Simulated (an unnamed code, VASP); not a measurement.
Ta2N: VASP beside the unnamed code

INCAR

```
  ALGO = Normal
  EDIFF = 1E-7
  ENCUT = 520
  GGA = PS
  ISIF = 2
  ISMEAR = 0
  LASPH = T
  LCHARG = F
  LREAL = F
  LWAVE = F
  NBANDS = 50
  NELM = 100
  PREC = Accurate
  SIGMA = 0.15
```

The input KPOINTS:

```
k-points
0
Gamma
  12 12 8
```

File POSCAR:

```
Ta2N
1.0
    5.4220205027      0.0000000000      0.0000000000
   -2.7110102513      4.6956074951      0.0000000000
    0.0000000000      0.0000000000      4.9126024162
Ta N
6 3
Direct
    0.6668041018      0.6668041018      0.7527922856
    0.0000000000      0.3331958982      0.7527922856
    0.3331958982      0.0000000000      0.7527922856
    0.3331958982      0.3331958982      0.2472077144
    0.0000000000      0.6668041018      0.2472077144
    0.6668041018      0.0000000000      0.2472077144
    0.6666666667      0.3333333333      0.5000000000
    0.3333333333      0.6666666667      0.5000000000
    0.0000000000      0.0000000000      0.0000000000
```

Input for the unnamed code:

```yaml
crystal:
  lattice:
    - [5.4220205027, 0.0, 0.0]
    - [-2.7110102513, 4.6956074951, 0.0]
    - [0.0, 0.0, 4.9126024162]
  atoms:
    - { symbol: Ta, position: [0.6668041018, 0.6668041018, 0.7527922856] }
    - { symbol: Ta, position: [0.0, 0.3331958982, 0.7527922856] }
    - { symbol: Ta, position: [0.3331958982, 0.0, 0.7527922856] }
    - { symbol: Ta, position: [0.3331958982, 0.3331958982, 0.2472077144] }
    - { symbol: Ta, position: [0.0, 0.6668041018, 0.2472077144] }
    - { symbol: Ta, position: [0.6668041018, 0.0, 0.2472077144] }
    - { symbol: "N", position: [0.6666666667, 0.3333333333, 0.5] }
    - { symbol: "N", position: [0.3333333333, 0.6666666667, 0.5] }
    - { symbol: "N", position: [0.0, 0.0, 0.0] }
basis:
  ecutwfc: 420
kpoints:
  mp_grid: { grid: [12, 12, 8] }
hamiltonian:
  xc: pbesol
scf:
  occupations: { method: gaussian, width: 0.15 }
output:
  forces: true
  stress: true
  eigenvalues: true
```

Change from the starting cell: strain +0.030 along x and y, +0.000 along z, atoms carried along.

Alike in both runs: task single point; functional PBEsol; k mesh 12 × 12 × 8; occupations gaussian, width 0.15 eV; no spin polarisation.

|  | VASP | unnamed code |
| --- | --- | --- |
| version | VASP 6.6.1 | unnamed code |
| potentials or method | VASP PAW PBE potentials, release 64 (Ta_pv, N) | scalar-relativistic, plane waves, PAW |
| plane-wave cutoff (eV) | 520 | 420 |
| valence electrons in the cell | 81 | 93 |

```tsv
	VASP	unnamed code	unnamed code less VASP
gap on the k mesh at the Fermi level (eV)	none	none	-
pressure (GPa)	-15.3	-15.7	-0.40
traceless stress, the component that is largest in VASP (GPa)	4.71	4.75	+0.040
rms of the force components (eV/Å)	0.058	0.064	+0.0060
```

VASP's potentials were made for PBE, not for PBEsol. Atom by atom the forces differ by 0.007 eV/Å (rms over components). A gap of «none» marks a metal or a gap that the smearing closes. The functional is the same, so the differences come from potentials, cutoffs and numerics. VASP's potentials hold 81 valence electrons a cell and the unnamed code's 93, so a difference there can come from the potentials and not from the codes.

Neither program's run includes spin-orbit coupling.

Time and hardware:

- unnamed code: 20 s of wall time on 2 threads of an AMD EPYC 7R32 (Zen 2), started by `dft run input.yaml --threads 2 --pin off --max-ram 5120MiB --backend cpu --events-out ev --progress --plain --runs-dir out`.

Each run was timed once on a host shared with other jobs, which can slow it. A time includes anything else that the run computed. The unnamed code was a development build. These times show the scale of the cost.
